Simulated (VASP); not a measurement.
# As (P-1) in VASP: settings compared

The runs below take As through single point, with PBE-based screened hybrid with 5 % exact exchange, PBE-based screened hybrid with 10 % exact exchange, PBE-based screened hybrid with 15 % exact exchange.

Everything below comes from runs of VASP 6.6.1. Logs are shortened: lines on timing, memory, paths and dates and some standing lists are left out, and cuts for length are marked.

### 1 The cell of the first run

The typed cell holds 2 atoms: a = 2.704 Å, b = 2.704 Å, c = 5.407 Å, α = 90.00°, β = 90.00°, γ = 90.00°.

### 2 Single point, PBE-based screened hybrid with 5 % exact exchange

POSCAR

```
As
1.0
    2.7036817400      0.0000000000      0.0000000000
    0.0000000000      2.7036817400      0.0000000000
    0.0000000000      0.0000000000      5.4073634900
As
2
Direct
    0.4174883800      0.4846435100      0.2429717800
    0.5825116200      0.5153564900      0.7570282200
```

INCAR.step1

```
ALGO = Normal
EDIFF = 1E-5
ENCUT = 520
GGA = PE
ISIF = 2
ISMEAR = -1
LASPH = T
LCHARG = F
LREAL = F
LWAVE = T
NBANDS = 12
NELM = 100
PREC = Accurate
SIGMA = 0.05
```

INCAR.step2

```
AEXX = 0.05
ALGO = Normal
EDIFF = 1E-7
ENCUT = 520
GGA = PE
HFSCREEN = 0.2
ISIF = 2
ISMEAR = -1
ISTART = 1
LASPH = T
LCHARG = F
LHFCALC = T
LREAL = F
LWAVE = F
NBANDS = 12
NELM = 100
PREC = Accurate
PRECFOCK = Normal
SIGMA = 0.05
```

KPOINTS

```
k-points
0
Gamma
  5 5 3
```

Potentials or basis: VASP PAW PBE potentials, release 64 (As).

Started as:

```console
> cat potpaw_PBE.64/As/POTCAR > POTCAR
> cp INCAR.step1 INCAR
> mpirun -np 1 vasp_std > vasp.out
> cp INCAR.step2 INCAR
> mpirun -np 1 vasp_std > vasp.out
```

OUTCAR:

```text
AEXX = 0.05
   EDIFF = 1E-7
   ENCUT = 520
   GGA = PE
   HFSCREEN = 0.2
   ISIF = 2
   ISMEAR = -1
   ISTART = 1
   LASPH = T
   LHFCALC = T
   LREAL = F
   NELM = 100
   PREC = Accurate
   PRECFOCK = Normal

 ion  position               nearest neighbor table
   1  0.417  0.485  0.243-   2 2.67   2 2.82
   2  0.583  0.515  0.757-   1 2.67   1 2.82

  LATTYP: Found a simple tetragonal cell.
 ALAT       =     2.7036817400
 C/A-ratio  =     2.0000000037

  Lattice vectors:

 A1 = (   2.7036817400,   0.0000000000,   0.0000000000)
 A2 = (   0.0000000000,   2.7036817400,   0.0000000000)
 A3 = (   0.0000000000,   0.0000000000,   5.4073634900)

Analysis of symmetry for initial positions (statically):
=====================================================================
 Subroutine PRICEL returns:
 Original cell was already a primitive cell.

 Routine SETGRP: Setting up the symmetry group for a
 simple tetragonal supercell.

 Subroutine GETGRP returns: Found  2 space group operations
 (whereof  2 operations were pure point group operations)
 out of a pool of 16 trial point group operations.

The static configuration has the point symmetry S_2 .

Analysis of symmetry for dynamics (positions and initial velocities):
=====================================================================
 Subroutine PRICEL returns:
 Original cell was already a primitive cell.

 Routine SETGRP: Setting up the symmetry group for a
 simple tetragonal supercell.

 Subroutine GETGRP returns: Found  2 space group operations
 (whereof  2 operations were pure point group operations)
 out of a pool of 16 trial point group operations.

The dynamic configuration has the point symmetry S_2 .

 Subroutine INISYM returns: Found  2 space group operations
 (whereof  2 operations are pure point group operations),
 and found     1 'primitive' translations

----------------------------------------------------------------------------------------

                                     Primitive cell

  volume of cell :      39.5273

  direct lattice vectors                    reciprocal lattice vectors
     2.703681740  0.000000000  0.000000000     0.369866018  0.000000000  0.000000000
     0.000000000  2.703681740  0.000000000     0.000000000  0.369866018  0.000000000
     0.000000000  0.000000000  5.407363490     0.000000000  0.000000000  0.184933009

  length of vectors
     2.703681740  2.703681740  5.407363490     0.369866018  0.369866018  0.184933009
[... 97 lines left out ...]
   EFERMI_NEDOS =   21; number of points for ismear=-14 and -15
   IALGO  =     38    algorithm
   IMIX   =      1    mixing-type and parameters
     AMIX     =   0.40;   BMIX     =  1.00
     AMIX_MAG =   1.60;   BMIX_MAG =  1.00
  volume/ion in A,a.u.               =      19.76       133.37
  Fermi-wavevector in a.u.,A,eV,Ry     =   1.035403  1.956627 14.586243  1.072059
  Thomas-Fermi vector in A             =   2.169744
   LORBIT       =      0    0 simple, 1 ext, 2 COOP (PROOUT), +10 PAW based schemes
   GGA     = PE    functional components
   LHFCALC =     T    Hartree Fock is set to
   PRECFOCK=normal    Normal, Fast or Accurate (Low or Medium for compatibility)
   ENCUT4O =  -1.0   cutoff for four orbital integrals eV
   NKREDX  =     1    reduce k-point grid by
   NKREDY  =     1    reduce k-point grid by
   NKREDZ  =     1    reduce k-point grid by
   AEXX    =    0.0500 exact exchange contribution
   HFSCREEN=    0.2000 screening length (either q_TF or 0.3 A-1)
   HFSCREENC=   0.2000 screening length for correlation (either q_TF or 0.3 A-1)
   ENCUTFOCK=  -1.0 apply spherical cutoff to Coloumb kernel
   IVDW    =     0    specifies the selected vdW correction
   LEPSILON=     F    determine dielectric tensor
   LRPA    =     F    only Hartree local field effects (RPA)
 non-spin polarized calculation
  energy-cutoff  :      520.00
  volume of cell :       39.53
 maximum number of plane-waves:      1075
  NGX = 16; NGY = 16; NGZ = 32

 number of electron       9.9999997 magnetization

 Free energy of the ion-electron system (eV)
  ---------------------------------------------------
  ext. energy  EPLUGINS =         0.00000000
  ---------------------------------------------------
  free energy    TOTEN  =        -9.24316693 eV

  energy without entropy =       -9.23030793  energy(sigma->0) =       -9.23673743

 E-fermi :   6.1894     XC(G=0): -10.0902

 val. band max:        6.1530945426   @ k =   0.2000  -0.2000   0.3333
 cond. band min:       6.2067287558   @ k =   0.2000   0.0000   0.3333
 fundamental gap:      0.0536342132
 Fermi energy:         6.1894356141

 k-point     1 :       0.0000    0.0000    0.0000
  band No.  band energies     occupation
      1      -9.4219      2.00000
      2      -6.2239      2.00000
      3      -1.1431      2.00000
      4      10.0358      0.00000
      5      10.1913      0.00000
      6      10.5342      0.00000
      7      11.5899      0.00000
      8      12.4720      0.00000
      9      14.5504      0.00000
     10      15.2729      0.00000
     11      16.9286      0.00000
     12      17.0905      0.00000
[... 331 lines left out ...]
 k-point    24 :      -0.2000    0.2000    0.3333
  band No.  band energies     occupation
      1      -7.4311      2.00000
      2      -5.9516      2.00000
      3       2.5966      2.00000
      4       5.8400      1.99816
      5       6.0562      1.86973
      6       7.0973      0.00000
      7       7.5474      0.00000
      8       7.9560      0.00000
      9      16.3565      0.00000
     10      17.1056      0.00000
     11      19.3100      0.00000
     12      20.5122      0.00000

 [... further k-points ...]

------------------------ aborting loop because EDIFF is reached ----------------------------------------

  FORCE on cell =-STRESS in cart. coord.  units (eV):
  Direction    XX          YY          ZZ          XY          YZ          ZX
  --------------------------------------------------------------------------------------
  -------------------------------------------------------------------------------------
  Total        1.4120333      0.9315396     -1.2116256      0.0512357      0.0192668      0.1589924
  in kB       57.2346209     37.7585427    -49.1114002      2.0767619      0.7809488      6.4445151
  external PRESSURE =      15.2939211 kB  Pullay stress =       0.0000000 kB

 VOLUME and BASIS-vectors are now :
 -----------------------------------------------------------------------------
  energy-cutoff  :      520.00
  volume of cell :       39.53
      direct lattice vectors                 reciprocal lattice vectors
     2.703681740  0.000000000  0.000000000     0.369866018  0.000000000  0.000000000
     0.000000000  2.703681740  0.000000000     0.000000000  0.369866018  0.000000000
     0.000000000  0.000000000  5.407363490     0.000000000  0.000000000  0.184933009

 POSITION                                       TOTAL-FORCE (eV/Angst)
 -----------------------------------------------------------------------------------
      1.12876      1.31032      1.31384         0.225291      0.041364     -0.138604
      1.57493      1.39336      4.09353        -0.225291     -0.041364      0.138604
 -----------------------------------------------------------------------------------
    total drift:                                0.000000      0.000000     -0.000000

  FREE ENERGIE OF THE ION-ELECTRON SYSTEM (eV)
  ---------------------------------------------------
  free  energy   TOTEN  =        -9.2431669326 eV

  energy  without entropy=       -9.2303079257  energy(sigma->0) =       -9.23673743
```

OUTCAR.step1:

```text
EDIFF = 1E-5
   ENCUT = 520
   GGA = PE
   ISIF = 2
   ISMEAR = -1
[... 583 lines left out ...]
 -----------------------------------------------------------------------------------
      1.12876      1.31032      1.31384         0.219588      0.041691     -0.115569
      1.57493      1.39336      4.09353        -0.219588     -0.041691      0.115569
 -----------------------------------------------------------------------------------
    total drift:                                0.000000     -0.000000      0.000000

  FREE ENERGIE OF THE ION-ELECTRON SYSTEM (eV)
  ---------------------------------------------------
  free  energy   TOTEN  =        -8.8969312659 eV

  energy  without entropy=       -8.8831658449  energy(sigma->0) =       -8.89004856
```

OSZICAR.step1:

```text
N       E                     dE             d eps       ncg     rms          rms(c)
DAV:   1     0.282807605066E+02    0.28281E+02   -0.42180E+03   912   0.700E+02
DAV:   2    -0.737262283881E+01   -0.35653E+02   -0.33905E+02  1216   0.110E+02
DAV:   3    -0.888494193673E+01   -0.15123E+01   -0.15001E+01  1148   0.235E+01
DAV:   4    -0.889210620097E+01   -0.71643E-02   -0.70579E-02  1044   0.174E+00
DAV:   5    -0.889211984930E+01   -0.13648E-04   -0.13647E-04  1088   0.847E-02    0.292E+00
DAV:   6    -0.889420733226E+01   -0.20875E-02   -0.32970E-03  1020   0.354E-01    0.174E+00
DAV:   7    -0.889678885774E+01   -0.25815E-02   -0.47521E-03  1000   0.488E-01    0.900E-02
DAV:   8    -0.889687727479E+01   -0.88417E-04   -0.38530E-04  1044   0.117E-01    0.437E-02
DAV:   9    -0.889693148960E+01   -0.54215E-04   -0.65842E-05  1028   0.574E-02    0.158E-02
DAV:  10    -0.889693126591E+01    0.22370E-06   -0.16444E-06   572   0.892E-03
   1 F= -.88969313E+01 E0= -.88900486E+01  d E =-.137654E-01
```

Wall time 11 min (1 thread of AMD EPYC 7R13 (Zen 3), shared host); peak memory 0.23 GiB.

Results:

* Free energy: -9.2432 eV
* Pressure: 1.5 GPa
* Largest force: 0.268 eV/Å
* Band gap on the k mesh: zero (bands 5 and 6 overlap by 6.70 eV)

Forces on the atoms (eV/Å):
```
As   0.225  0.041 -0.139
As  -0.225 -0.041  0.139
```

Caveat: the k points lie up to 0.46 Å⁻¹ apart, too coarse for converged energies and pressures of a metal; the PAW data sets were made with another functional, which shifts forces and pressure a little.

### 3 Single point, PBE-based screened hybrid with 10 % exact exchange

POSCAR is that of step 2.

INCAR.step1

```
SYSTEM = As
ALGO = Normal ; EDIFF = 1E-5
ENCUT = 520 ; GGA = PE
ISIF = 2 ; ISMEAR = -1
LASPH = .TRUE. ; LREAL = .FALSE.
LWAVE = .TRUE. ; NBANDS = 12
NELM = 100 ; PREC = Accurate
SIGMA = 0.05
```

INCAR.step2

```
SYSTEM = As
AEXX = 0.1 ; ALGO = Normal
EDIFF = 1E-6 ; ENCUT = 520
GGA = PE ; HFSCREEN = 0.2
ISIF = 2 ; ISMEAR = -1
ISTART = 1 ; LASPH = .TRUE.
LCHARG = .TRUE. ; LELF = .TRUE.
LHFCALC = .TRUE. ; LREAL = .FALSE.
LVHAR = .TRUE. ; LWAVE = .FALSE.
NBANDS = 12 ; NELM = 100
PREC = Accurate ; PRECFOCK = Normal
SIGMA = 0.05
```

KPOINTS

```
k-points
0
G
  5 5 3
  0 0 0
```

Potentials or basis: VASP PAW PBE potentials, release 64 (As).

Started as:

```console
> cat potpaw_PBE.64/As/POTCAR > POTCAR
> cp INCAR.step1 INCAR
> mpirun -np 1 vasp_std > vasp.out
> cp INCAR.step2 INCAR
> mpirun -np 1 vasp_std > vasp.out
```

OUTCAR:

```text
SYSTEM = As
   AEXX = 0.1
   EDIFF = 1E-6
   ENCUT = 520
   GGA = PE
   HFSCREEN = 0.2
   ISIF = 2
   ISMEAR = -1
   ISTART = 1
   LASPH = .TRUE.
   LHFCALC = .TRUE.
   LREAL = .FALSE.
   NELM = 100
   PREC = Accurate
   PRECFOCK = Normal

 ion  position               nearest neighbor table
   1  0.417  0.485  0.243-   2 2.67   2 2.82
   2  0.583  0.515  0.757-   1 2.67   1 2.82

  LATTYP: Found a simple tetragonal cell.
 ALAT       =     2.7036817400
 C/A-ratio  =     2.0000000037

  Lattice vectors:

 A1 = (   2.7036817400,   0.0000000000,   0.0000000000)
 A2 = (   0.0000000000,   2.7036817400,   0.0000000000)
 A3 = (   0.0000000000,   0.0000000000,   5.4073634900)

Analysis of symmetry for initial positions (statically):
=====================================================================
 Subroutine PRICEL returns:
 Original cell was already a primitive cell.

 Routine SETGRP: Setting up the symmetry group for a
 simple tetragonal supercell.

 Subroutine GETGRP returns: Found  2 space group operations
[... 181 lines left out ...]
      1      -9.8058      2.00000
      2      -6.5326      2.00000
      3      -1.3576      2.00000
      4      10.1291      0.00000
      5      10.2661      0.00000
      6      10.6190      0.00000
      7      11.6948      0.00000
      8      12.6128      0.00000
      9      14.6308      0.00000
     10      15.3770      0.00000
     11      17.0475      0.00000
     12      17.2278      0.00000
[... 331 lines left out ...]
 k-point    24 :      -0.2000    0.2000    0.3333
  band No.  band energies     occupation
      1      -7.7729      2.00000
      2      -6.2595      2.00000
      3       2.4837      2.00000
      4       5.7961      1.99894
      5       6.0189      1.91257
      6       7.1169      0.00000
      7       7.5793      0.00000
      8       7.9947      0.00000
      9      16.4891      0.00000
     10      17.2397      0.00000
     11      19.4747      0.00000
     12      20.6800      0.00000

 [... further k-points ...]

------------------------ aborting loop because EDIFF is reached ----------------------------------------

  FORCE on cell =-STRESS in cart. coord.  units (eV):
  Direction    XX          YY          ZZ          XY          YZ          ZX
  --------------------------------------------------------------------------------------
  -------------------------------------------------------------------------------------
  Total        1.2006780      0.7140484     -1.4825560      0.0587041      0.0196425      0.1587730
  in kB       48.6676574     28.9428654    -60.0931533      2.3794825      0.7961780      6.4356217
  external PRESSURE =       5.8391232 kB  Pullay stress =       0.0000000 kB

 VOLUME and BASIS-vectors are now :
 -----------------------------------------------------------------------------
  energy-cutoff  :      520.00
  volume of cell :       39.53
      direct lattice vectors                 reciprocal lattice vectors
     2.703681740  0.000000000  0.000000000     0.369866018  0.000000000  0.000000000
     0.000000000  2.703681740  0.000000000     0.000000000  0.369866018  0.000000000
     0.000000000  0.000000000  5.407363490     0.000000000  0.000000000  0.184933009

 POSITION                                       TOTAL-FORCE (eV/Angst)
 -----------------------------------------------------------------------------------
      1.12876      1.31032      1.31384         0.229729      0.040736     -0.159866
      1.57493      1.39336      4.09353        -0.229729     -0.040736      0.159866
 -----------------------------------------------------------------------------------
    total drift:                                0.000000     -0.000000     -0.000000

  FREE ENERGIE OF THE ION-ELECTRON SYSTEM (eV)
  ---------------------------------------------------
  free  energy   TOTEN  =        -9.5939372793 eV

  energy  without entropy=       -9.5820648196  energy(sigma->0) =       -9.58800105
```

OSZICAR.step1:

```text
N       E                     dE             d eps       ncg     rms          rms(c)
DAV:   1     0.282807605066E+02    0.28281E+02   -0.42180E+03   912   0.700E+02
DAV:   2    -0.737262283881E+01   -0.35653E+02   -0.33905E+02  1216   0.110E+02
DAV:   3    -0.888494193673E+01   -0.15123E+01   -0.15001E+01  1148   0.235E+01
DAV:   4    -0.889210620097E+01   -0.71643E-02   -0.70579E-02  1044   0.174E+00
DAV:   5    -0.889211984930E+01   -0.13648E-04   -0.13647E-04  1088   0.847E-02    0.292E+00
DAV:   6    -0.889420733226E+01   -0.20875E-02   -0.32970E-03  1020   0.354E-01    0.174E+00
DAV:   7    -0.889678885774E+01   -0.25815E-02   -0.47521E-03  1000   0.488E-01    0.900E-02
DAV:   8    -0.889687727479E+01   -0.88417E-04   -0.38530E-04  1044   0.117E-01    0.437E-02
DAV:   9    -0.889693148960E+01   -0.54215E-04   -0.65842E-05  1028   0.574E-02    0.158E-02
DAV:  10    -0.889693126591E+01    0.22370E-06   -0.16444E-06   572   0.892E-03
   1 F= -.88969313E+01 E0= -.88900486E+01  d E =-.137654E-01
```

Wall time 6.6 min (1 thread of AMD EPYC 7R13 (Zen 3), shared host); peak memory 0.23 GiB.

Results:

* Free energy: -9.5939 eV
* Pressure: 0.6 GPa
* Largest force: 0.283 eV/Å
* Band gap on the k mesh: zero (bands 5 and 6 overlap by 6.87 eV)

Forces on the atoms (eV/Å):
```
As   0.230  0.041 -0.160
As  -0.230 -0.041  0.160
```

Stress tensor (GPa, compression positive):
```
 4.87  0.24  0.64
 0.24  2.89  0.08
 0.64  0.08 -6.01
```

Caveat: the k points lie up to 0.46 Å⁻¹ apart, too coarse for converged energies and pressures of a metal; the PAW data sets were made with another functional, which shifts forces and pressure a little.

### 4 Single point, PBE-based screened hybrid with 15 % exact exchange

POSCAR is that of step 3.

INCAR.step1

```
SYSTEM = As
  PREC = Accurate
  ENCUT = 520
  EDIFF = 1E-5
  ISMEAR = -1
  SIGMA = 0.05
  LREAL = .FALSE.
  LASPH = .TRUE.
  NELM = 60
  ALGO = Normal
  ISIF = 2
  LWAVE = .TRUE.
  LCHARG = .FALSE.
  NBANDS = 12
  GGA = PE
```

INCAR.step2

```
SYSTEM = As
  PREC = Accurate
  ENCUT = 520
  EDIFF = 1E-6
  ISMEAR = -1
  SIGMA = 0.05
  LREAL = .FALSE.
  LASPH = .TRUE.
  NELM = 60
  ALGO = Normal
  ISIF = 2
  LWAVE = .FALSE.
  LCHARG = .FALSE.
  GGA = PE
  LHFCALC = .TRUE.
  AEXX = 0.15
  HFSCREEN = 0.2
  PRECFOCK = Normal
  NBANDS = 12
  ISTART = 1
```

KPOINTS

```
regular mesh
0
G
  5 5 3
  0 0 0
```

Started as:

```console
> cat potpaw_PBE.64/As/POTCAR > POTCAR
> cp INCAR.step1 INCAR
> mpirun -np 1 vasp_std > vasp.out
> cp INCAR.step2 INCAR
> mpirun -np 1 vasp_std > vasp.out
```

It took 7.4 min on 1 thread of AMD EPYC 7R13 (Zen 3), shared host; peak memory 0.23 GiB.

Results (log left out):

| Quantity | Value |
| --- | --- |
| Free energy | -9.9493 eV |
| Pressure | -0.3 GPa |
| Largest force | 0.297 eV/Å |
| Band gap on the k mesh | zero (bands 5 and 6 overlap by 7.05 eV) |

Forces on the atoms (eV/Å):
```
As   0.234  0.040 -0.180
As  -0.234 -0.040  0.180
```

Stress tensor (GPa, compression positive):
```
 4.06  0.26  0.63
 0.26  2.03  0.08
 0.63  0.08 -7.06
```

Levels at points of the mesh, in eV from the Fermi level:
| k point | band 2 | band 3 | band 4 | band 5 | band 6 | band 7 | band 8 | band 9 |
| --- | --- | --- | --- | --- | --- | --- | --- | --- |
| (0.00, 0.00, 0.00) | -13.00 | -7.73 | 4.06 | 4.18 | 4.55 | 5.64 | 6.60 | 8.55 |

Caveat: the k points lie up to 0.46 Å⁻¹ apart, too coarse for converged energies and pressures of a metal; the PAW data sets were made with another functional, which shifts forces and pressure a little.

### 5 Summary

```csv
level,share of exact exchange,gap on the mesh (eV),pressure (GPa),largest force (eV/Å)
PBE-based screened hybrid with 5 % exact exchange,0.05,none,1.5,0.27
PBE-based screened hybrid with 10 % exact exchange,0.1,none,0.6,0.28
PBE-based screened hybrid with 15 % exact exchange,0.15,none,-0.3,0.30
```

Alike in all rows: task single point; potentials or basis VASP PAW PBE potentials, release 64 (As); no spin polarisation; cell as given; k mesh 5 × 5 × 3; cutoff (eV) 520; smearing fermi-dirac 0.05 eV.

Caveats: all runs use coarse meshes; the PAW data sets were made with another functional, which shifts forces and pressure a little.

Absolute energies hang on the potentials; compare differences alone.

The gap in the log of VASP goes by the Fermi energy; the results here count the filled bands.